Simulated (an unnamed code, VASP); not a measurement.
**BaTe in VASP and in the unnamed code**

File POSCAR:

```
BaTe
1.0
    0.0000000000      3.4100000000      3.4100000000
    3.4100000000      0.0000000000      3.4100000000
    3.4100000000      3.4100000000      0.0000000000
Ba Te
1 1
Direct
    0.0000000000      0.0000000000      0.0000000000
    0.5000000000      0.5000000000      0.5000000000
```

INCAR.step1

```
PREC     = Accurate       # precision mode
ENCUT    = 520            # plane-wave cutoff, eV
EDIFF    = 1E-5           # SCF threshold, eV
ISMEAR   = -1             # smearing method
SIGMA    = 0.05           # smearing width, eV
LREAL    = False          # projectors in reciprocal space
LASPH    = True           # aspherical terms in the spheres
NELM     = 100            # most SCF steps
ALGO     = Normal         # electronic algorithm
ISIF     = 2              # what is computed and relaxed
LWAVE    = True           # write WAVECAR
NBANDS   = 15             # bands
GGA      = PE             # functional
```

The input INCAR.step2:

```
PREC     = Accurate       # precision mode
ENCUT    = 520            # plane-wave cutoff, eV
EDIFF    = 1E-6           # SCF threshold, eV
ISMEAR   = -1             # smearing method
SIGMA    = 0.05           # smearing width, eV
LREAL    = False          # projectors in reciprocal space
LASPH    = True           # aspherical terms in the spheres
NELM     = 100            # most SCF steps
ALGO     = Normal         # electronic algorithm
ISIF     = 2              # what is computed and relaxed
LWAVE    = False          # write WAVECAR
LCHARG   = True           # write CHGCAR
GGA      = PE             # functional
LHFCALC  = True           # exact exchange
AEXX     = 0.1            # exact-exchange fraction
HFSCREEN = 0.2            # screening, 1/A
PRECFOCK = Normal       
LELF     = True           # ELF
LVHAR    = True         
NBANDS   = 15             # bands
ISTART   = 1
```

File KPOINTS:

```
Automatic mesh
0
Gamma
  4 4 4
```

The input input.yaml:

```yaml
crystal:
  lattice:
    - [0.0, 3.41, 3.41]
    - [3.41, 0.0, 3.41]
    - [3.41, 3.41, 0.0]
  atoms:
    - { symbol: Ba, position: [0.0, 0.0, 0.0] }
    - { symbol: Te, position: [0.5, 0.5, 0.5] }
hamiltonian:
  xc: { exchange: pbe, correlation: pbe, exx: { coeff: 0.1, omega: 0.2 } }
  pseudopotentials: { kind: paw }
kpoints:
  mp_grid: { grid: [4, 4, 4] }
scf:
  occupations: { method: fermi_dirac, width: 0.05 }
output:
  forces: true
  stress: true
  eigenvalues: true
```

Alike in both runs: task single point; functional PBE-based screened hybrid with a share of 0.1 of exact exchange and HFSCREEN = 0.2; k mesh 4 × 4 × 4; occupations fermi-dirac, width 0.05 eV; no spin polarisation.

|  | VASP | unnamed code |
| --- | --- | --- |
| version | VASP 6.6.1 | unnamed code |
| potentials or method | VASP PAW PBE potentials, release 64 (Ba_sv, Te) | unnamed-code PAW |
| plane-wave cutoff (eV) | 520 | 420 |
| valence electrons in the cell | 16 | 26 |

|  | VASP | unnamed code | unnamed code less VASP |
| --- | --- | --- | --- |
| gap on the k mesh at the Fermi level (eV) | 1.60 | 1.69 | +0.091 |
| least direct gap on the mesh (eV) | 2.00 | 2.06 | +0.055 |
| pressure (GPa) | 4.2 | 3.8 | -0.39 |

VASP's potentials were made for PBE, not for PBE-based screened hybrid. With one functional, cell and mesh, what is left measures potentials, basis and numerics. VASP's potentials hold 16 valence electrons a cell and the unnamed code's 26, so a difference there can come from the potentials and not from the codes.

Neither program's run includes spin-orbit coupling.

Cost of the runs:

- unnamed code: 21 s of wall time on 2 threads of an Intel Xeon 6975P-C (Granite Rapids), started by `dft run input.yaml --threads 2 --pin off --max-ram 5632MiB --backend cpu --events-out ev --progress --plain --runs-dir out`.

Each time is that of a single run on a host shared with other jobs, which can slow it. A time includes anything else that the run computed. The unnamed code was a development build. These times show the scale of the cost.
